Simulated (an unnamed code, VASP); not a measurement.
## One calculation of BaSrTi2O6, two programs

POSCAR

```
BaSrTi2O6
1.0
   -3.9445116300      0.0000000000      0.0000000000
    0.0000000000      3.9445116300      4.0554972500
    0.0000000000      3.9445116300     -4.0554972500
Sr Ba Ti O
1 1 2 6
Direct
    0.5000000000      0.0412707300      0.4587292700
    0.5000000000      0.5412707300      0.9587292700
    0.0000000000      0.0500213500      0.9499786500
    0.0000000000      0.5500213500      0.4499786500
    0.0000000000      0.2821102700      0.2178897300
    0.0000000000      0.7821102700      0.7178897300
    0.5000000000      0.0321102700      0.9678897300
    0.5000000000      0.5321102700      0.4678897300
    0.0000000000      0.2744858800      0.7255141200
    0.0000000000      0.7744858800      0.2255141200
```

The input INCAR.step1:

```
SYSTEM = BaSrTi2O6
PREC = Accurate
ENCUT = 660
ISMEAR = 0
SIGMA = 0.1
LREAL = .False.
LASPH = .True.
NELM = 120
NBANDS = 51
GGA = PE
ALGO = Normal
EDIFF = 1E-5
LWAVE = .True.
LCHARG = .False.
GGA_COMPAT = .False.
```

File INCAR.step2:

```
SYSTEM = BaSrTi2O6
PREC = Accurate
ENCUT = 660
EDIFF = 1E-6
ISMEAR = 0
SIGMA = 0.1
LREAL = .False.
LASPH = .True.
NELM = 120
ALGO = Normal
ISIF = 2
LWAVE = .False.
LCHARG = .True.
METAGGA = R2SCAN
LMIXTAU = .True.
LELF = .True.
LVHAR = .True.
NBANDS = 51
ISTART = 1
GGA_COMPAT = .False.
```

KPOINTS

```
regular mesh
0
Gamma
  4 4 4
  0 0 0
```

Input for the unnamed code:

```yaml
crystal:
  lattice:
    - [-3.94451163, 0.0, 0.0]
    - [0.0, 3.94451163, 4.05549725]
    - [0.0, 3.94451163, -4.05549725]
  atoms:
    - { symbol: Sr, position: [0.5, 0.04127073, 0.45872927] }
    - { symbol: Ba, position: [0.5, 0.54127073, 0.95872927] }
    - { symbol: Ti, position: [0.0, 0.05002135, 0.94997865] }
    - { symbol: Ti, position: [0.0, 0.55002135, 0.44997865] }
    - { symbol: O, position: [0.0, 0.28211027, 0.21788973] }
    - { symbol: O, position: [0.0, 0.78211027, 0.71788973] }
    - { symbol: O, position: [0.5, 0.03211027, 0.96788973] }
    - { symbol: O, position: [0.5, 0.53211027, 0.46788973] }
    - { symbol: O, position: [0.0, 0.27448588, 0.72551412] }
    - { symbol: O, position: [0.0, 0.77448588, 0.22551412] }
basis:
  ecutwfc: 500
kpoints:
  mp_grid: { grid: [4, 4, 4] }
hamiltonian:
  xc: r2scan
  pseudopotentials: { kind: paw }
scf:
  occupations: { method: gaussian, width: 0.1 }
output:
  forces: true
  stress: true
  eigenvalues: true
```

Alike in both runs: task single point; functional r2SCAN; k mesh 4 × 4 × 4; occupations gaussian, width 0.1 eV; no spin polarisation.

|  | VASP | unnamed code |
| --- | --- | --- |
| version | VASP 6.6.1 | unnamed code |
| potentials or method | VASP PAW PBE potentials, release 64 (Sr_sv, Ba_sv, Ti_sv, O) | scalar-relativistic, plane waves, PAW |
| plane-wave cutoff (eV) | 660 | 500 |
| valence electrons in the cell | 80 | 80 |

```csv
,VASP,unnamed code,unnamed code less VASP
gap on the k mesh at the Fermi level (eV),2.24,2.25,+0.004
least direct gap on the mesh (eV),2.61,2.59,-0.017
pressure (GPa),0.1,-1.1,-1.26
"traceless stress, the component that is largest in VASP (GPa)",0.18,0.09,-0.097
rms of the force components (eV/Å),0.218,0.176,-0.0423
```

VASP's potentials were made for PBE, not for r2SCAN. Atom by atom the forces differ by 0.060 eV/Å (rms over components).

Spin-orbit coupling is off throughout.

Run times:

|  | unnamed code | VASP |
| --- | --- | --- |
| wall time | 17 s | not given |
| run on | 4 threads | 1 core |
| processor | AMD EPYC (Zen 3) | virtual AMD Turin |
| launch command | `dft run input.yaml --threads 4 --pin off --max-ram 10240MiB --backend cpu --events-out ev --progress --plain --runs-dir out` | `mpirun -np 1 vasp_std > vasp.out` |

Each time is that of a single run on a host shared with other jobs, which can slow it. A run may also have computed things that aren't shown. The unnamed code was a development build.
